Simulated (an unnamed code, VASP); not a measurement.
ZnSe: VASP beside the unnamed code

```
CELL_PARAMETERS angstrom
0.00000 2.83380 2.83380
2.83380 0.00000 2.83380
2.83380 2.83380 0.00000
ATOMIC_POSITIONS crystal
Zn 0.00612 0.01323 0.99563
Se 0.23582 0.27801 0.23638
```

Alike in both runs: task single point; functional PBE; k mesh 4 × 4 × 4; no spin polarisation.

|  | VASP | unnamed code |
| --- | --- | --- |
| version | VASP 6.6.1 | unnamed code |
| potentials or method | VASP PAW PBE potentials, release 64 (Zn, Se), cutoff 500 eV | plane waves, PAW |
| occupations | gaussian, width 0.01 eV | fixed |
| valence electrons in the cell | 18 | 28 |

|  | VASP | unnamed code | unnamed code less VASP |
| --- | --- | --- | --- |
| rms of the force components (eV/Å) | 0.277 | 0.272 | -0.0048 |

Atom by atom the forces differ by 0.005 eV/Å (rms over components). VASP's potentials hold 18 valence electrons a cell and the unnamed code's 28, so a difference there can come from the potentials and not from the codes. The unnamed code's warnings: structure snapped to symmetry.

The k mesh is coarse, so the values compare programs but aren't converged.
